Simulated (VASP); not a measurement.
Wanted: the native input for a VASP 6.6.1 run.

```
Task                   : single point
Functional             : LDA
Potentials or basis    : VASP PAW LDA potentials, release 64 (Bi_d, In_d, O)
Cutoff                 : 520 eV
k mesh                 : 2 × 2 × 2
Occupations            : gaussian, width 0.01 eV
Spin                   : no spin polarisation
Dipole correction      : no
Further INCAR settings : LREAL = Auto; ALGO = Normal; EDIFF = 1e-06; NBANDS = 203
```

The structure of In15BiO24 (a cell with a defect) lies in POSCAR:

```
In15BiO24
1.0
    0.0000000000      6.3358418540      4.8366666667
   -5.4870000000     -3.1679209270      4.8366666667
    5.4870000000     -3.1679209270      4.8366666667
Bi In O
1 15 24
Direct
    0.3638578591      0.3638578591      0.3638578591
    0.3585540353      0.8575223751      0.8571799465
    0.8575223751      0.8571799465      0.3585540353
    0.8571799465      0.3585540353      0.8575223751
    0.1414148885      0.1414148885      0.1414148885
    0.1397643797      0.6467599735      0.6457239161
    0.6467599735      0.6457239161      0.1397643797
    0.6457239161      0.1397643797      0.6467599735
    0.6427175454      0.6427175454      0.6427175454
    0.6478765598      0.1392491033      0.1405545741
    0.1392491033      0.1405545741      0.6478765598
    0.1405545741      0.6478765598      0.1392491033
    0.8567187681      0.8567187681      0.8567187681
    0.8594394735      0.3553435127      0.3575089329
    0.3553435127      0.3575089329      0.8594394735
    0.3575089329      0.8594394735      0.3553435127
    0.7482149645      0.5997076628      0.3973136018
    0.7519961378      0.1016275365      0.8967225685
    0.2436193822      0.0993115635      0.4000872639
    0.2506514954      0.6042502122      0.8982751349
    0.3973136018      0.7482149645      0.5997076628
    0.4000872639      0.2436193822      0.0993115635
    0.8982751349      0.2506514954      0.6042502122
    0.8967225685      0.7519961378      0.1016275365
    0.5997076628      0.3973136018      0.7482149645
    0.6042502122      0.8982751349      0.2506514954
    0.1016275365      0.8967225685      0.7519961378
    0.0993115635      0.4000872639      0.2436193822
    0.2347712481      0.3986485294      0.6193944879
    0.2480132203      0.9007043499      0.0995358026
    0.7519845705      0.8955470954      0.6028133177
    0.7473094821      0.3974428129      0.1018717158
    0.6193944879      0.2347712481      0.3986485294
    0.6028133177      0.7519845705      0.8955470954
    0.1018717158      0.7473094821      0.3974428129
    0.0995358026      0.2480132203      0.9007043499
    0.3986485294      0.6193944879      0.2347712481
    0.3974428129      0.1018717158      0.7473094821
    0.9007043499      0.0995358026      0.2480132203
    0.8955470954      0.6028133177      0.7519845705
```

These files were run (other wordings do the same):

INCAR

```
SYSTEM = In15BiO24
ALGO     = Normal         ! electronic algorithm
EDIFF    = 1E-6           ! SCF threshold, eV
ENCUT    = 520            ! plane-wave cutoff, eV
GGA      = CA             ! functional
ISIF     = 2              ! what is computed and relaxed
ISMEAR   = 0              ! smearing method
LASPH    = .TRUE.         ! aspherical terms in the spheres
LCHARG   = .FALSE.        ! write CHGCAR
LREAL    = Auto         
LWAVE    = .FALSE.        ! write WAVECAR
NBANDS   = 203            ! bands
NELM     = 80             ! most SCF steps
PREC     = Accurate       ! precision mode
SIGMA    = 0.01           ! smearing width, eV
```

KPOINTS

```
k-points
0
G
  2 2 2
  0 0 0
```

Potentials or basis: VASP PAW LDA potentials, release 64 (Bi_d, In_d, O).

Run with:

```console
$ cat potpaw_LDA.64/Bi_d/POTCAR potpaw_LDA.64/In_d/POTCAR potpaw_LDA.64/O/POTCAR > POTCAR
$ mpirun -np 1 vasp_std > vasp.out
```

It gave:

```yaml
Pressure: 0.5 GPa
Largest_force: 0.020 eV/Å
Band_gap_on_the_k_mesh: 1.00 eV
```

Caveat: spin-orbit coupling is left out, which moves the levels of the heavy elements.

It took 18 min on 1 thread of Intel(R) Xeon(R) Platinum 8259CL CPU @ 2.50GHz (Skylake/Cascade Lake) (shared host), peak memory 0.55 GiB.
